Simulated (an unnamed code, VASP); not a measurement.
One calculation of Be2C, two programs

INCAR

```
PREC = Accurate
ENCUT = 600
EDIFF = 1E-6
ISMEAR = 0
SIGMA = 0.02
LREAL = F
LASPH = T
NELM = 120
ALGO = Normal
ISIF = 2
LWAVE = F
LCHARG = F
NBANDS = 11
GGA_COMPAT = F
```

Contents of KPOINTS:

```
Automatic mesh
0
Gamma
  12 12 12
```

POSCAR

```
Be2C
1.0
    0.0000000000      2.2305129000      2.2305129000
    2.2305129000      0.0000000000      2.2305129000
    2.2305129000      2.2305129000      0.0000000000
Be C
2 1
Direct
    0.2500000000      0.2500000000      0.2500000000
    0.7500000000      0.7500000000      0.7500000000
    0.0000000000      0.0000000000      0.0000000000
```

Input for the unnamed code:

```yaml
crystal:
  lattice:
    - [0.0, 2.2305129, 2.2305129]
    - [2.2305129, 0.0, 2.2305129]
    - [2.2305129, 2.2305129, 0.0]
  atoms:
    - { symbol: Be, position: [0.25, 0.25, 0.25] }
    - { symbol: Be, position: [0.75, 0.75, 0.75] }
    - { symbol: C, position: [0.0, 0.0, 0.0] }
basis:
  ecutwfc: 420
kpoints:
  mp_grid: { grid: [12, 12, 12] }
hamiltonian:
  xc: lda
scf:
  occupations: { method: gaussian, width: 0.02 }
output:
  forces: true
  stress: true
  eigenvalues: true
```

Alike in both runs: task single point; functional LDA; k mesh 12 × 12 × 12; occupations gaussian, width 0.02 eV; no spin polarisation.

```csv
,VASP,unnamed code
version,VASP 6.6.1,unnamed code
potentials or method,"VASP PAW LDA potentials, release 64 (Be, C)","scalar-relativistic, plane waves, PAW"
plane-wave cutoff (eV),600,420
valence electrons in the cell,8,8
```

|  | VASP | unnamed code | unnamed code less VASP |
| --- | --- | --- | --- |
| gap on the k mesh at the Fermi level (eV) | 1.13 | 1.14 | +0.005 |
| least direct gap on the mesh (eV) | 3.86 | 3.86 | +0.004 |
| pressure (GPa) | -22.4 | -22.8 | -0.34 |

LDA's correlation is that of Perdew and Zunger in VASP and of Perdew and Wang (1992) in the unnamed code.

Time and hardware:

- unnamed code: 2.1 s of wall time on 1 thread (processor not recorded), started by `dft run input.yaml --threads 1 --pin off --max-ram 1331MiB --backend cpu --events-out ev --progress --plain --runs-dir out`.

Each time is that of a single run on a host shared with other jobs, which can slow it. A run may also have computed things that aren't shown. The unnamed code was a development build. These times show the scale of the cost.
